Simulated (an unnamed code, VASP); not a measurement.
**Au in VASP and in the unnamed code**

```
CELL_PARAMETERS angstrom
2.90000 0.00000 0.00000
-1.45000 2.51147 0.00000
0.00000 0.00000 4.88000
ATOMIC_POSITIONS crystal
Au 0.33333 0.66667 0.70902
Au 0.66667 0.33333 0.25000
```

Alike in both runs: task single point; functional r2SCAN; k mesh 18 × 18 × 10; occupations gaussian, width 0.15 eV; no spin polarisation.

|  | VASP | unnamed code |
| --- | --- | --- |
| version | VASP 6.6.1 | unnamed code |
| potentials or method | VASP PAW PBE potentials, release 64 (Au) | scalar-relativistic, plane waves, PAW |
| plane-wave cutoff (eV) | 550 | 500 |
| valence electrons in the cell | 22 | 38 |

```csv
,VASP,unnamed code,unnamed code less VASP
gap on the k mesh at the Fermi level (eV),none,none,-
pressure (GPa),2.1,1.8,-0.32
"traceless stress, the component that is largest in VASP (GPa)",1.54,1.53,-0.003
rms of the force components (eV/Å),0.777,0.766,-0.0112
```

VASP's potentials were made for PBE, not for r2SCAN. Atom by atom the forces differ by 0.011 eV/Å (rms over components). A gap of «none» marks a metal or a gap that the smearing closes. The functional is the same, so the differences come from potentials, cutoffs and numerics. VASP's potentials hold 22 valence electrons a cell and the unnamed code's 38, so a difference there can come from the potentials and not from the codes.

Neither program's run includes spin-orbit coupling.

Run times:

|  | VASP | unnamed code |
| --- | --- | --- |
| wall time | not given | 9.9 s |
| run on | 1 core | 1 thread |
| processor | Intel Xeon Platinum 8488C (Sapphire Rapids) | AMD EPYC 9R45 (Zen 5) |
| launch command | `mpirun -np 1 vasp_std > vasp.out` | `dft run input.yaml --threads 1 --pin off --max-ram 2560MiB --backend cpu --events-out ev --progress --plain --runs-dir out` |

Each run was timed once on a shared host, so it is rough. A time includes anything else that the run computed. The unnamed code was a development build.
